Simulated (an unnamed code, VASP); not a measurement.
# TaN in VASP and in the unnamed code

The input INCAR:

```
  ALGO = Normal
  EDIFF = 1E-6
  ENCUT = 520
  GGA = PE
  ISIF = 2
  ISMEAR = 0
  LASPH = True
  LCHARG = False
  LREAL = False
  LWAVE = False
  NBANDS = 15
  NELM = 80
  PREC = Accurate
  SIGMA = 0.15
```

The input KPOINTS:

```
k-points
0
Gamma
  18 18 18
```

Contents of POSCAR:

```
TaN
1.0
    0.0000000000      2.2081122569      2.2081122569
    2.2081122569      0.0000000000      2.2081122569
    2.2081122569      2.2081122569      0.0000000000
Ta N
1 1
Direct
    0.4952498232      0.5047501768      0.5047501768
    0.0613646338     -0.0613646338     -0.0613646338
```

Input for the unnamed code:

```yaml
crystal:
  lattice:
    - [0.0, 2.2081122569, 2.2081122569]
    - [2.2081122569, 0.0, 2.2081122569]
    - [2.2081122569, 2.2081122569, 0.0]
  atoms:
    - { symbol: Ta, position: [0.4952498232, 0.5047501768, 0.5047501768] }
    - { symbol: "N", position: [0.0613646338, -0.0613646338, -0.0613646338] }
basis:
  ecutwfc: 520.0
kpoints:
  mp_grid: { grid: [18, 18, 18] }
hamiltonian:
  xc: pbe
  pseudopotentials: { kind: paw, paw: { folder: soft_1 } }
scf:
  occupations: { method: gaussian, width: 0.15 }
output:
  forces: true
  stress: true
  eigenvalues: true
```

Change from the starting cell: mode 4 frozen in at -0.271 Å, strain +e along z and -e/2 along x and y +0.0000.

Alike in both runs: task single point; functional PBE; k mesh 18 × 18 × 18; occupations gaussian, width 0.15 eV; no spin polarisation.

|  | VASP | unnamed code |
| --- | --- | --- |
| version | VASP 6.6.1 | unnamed code |
| potentials or method | VASP PAW PBE potentials, release 64 (Ta_pv, N) | scalar-relativistic, plane waves, PAW |
| plane-wave cutoff (eV) | 520 | 520 |
| valence electrons in the cell | 16 | 18 |

|  | VASP | unnamed code | unnamed code less VASP |
| --- | --- | --- | --- |
| gap on the k mesh at the Fermi level (eV) | none | none | - |
| pressure (GPa) | 15.8 | 14.5 | -1.21 |
| traceless stress, the component that is largest in VASP (GPa) | 27.07 | 26.44 | -0.631 |
| rms of the force components (eV/Å) | 2.015 | 1.979 | -0.0356 |

Atom by atom the forces differ by 0.036 eV/Å (rms over components). A gap of «none» marks a metal or a gap that the smearing closes. VASP's potentials hold 16 valence electrons a cell and the unnamed code's 18, so a difference there can come from the potentials and not from the codes.

Neither program's run includes spin-orbit coupling.

How long it took:

|  | VASP | unnamed code |
| --- | --- | --- |
| wall time | not given | 14 s |
| run on | 1 core | 1 thread |
| processor | Intel Xeon 8259CL | Intel Xeon Platinum 8259CL (Skylake/Cascade Lake) |
| launch command | `mpirun -np 1 vasp_std > vasp.out` | `dft run input.yaml --threads 1 --pin off --max-ram 2048MiB --backend cpu --events-out ev --progress --plain --runs-dir out` |

Each time is that of a single run on a host shared with other jobs, which can slow it. A time includes anything else that the run computed. The unnamed code was a development build. These times show the scale of the cost.
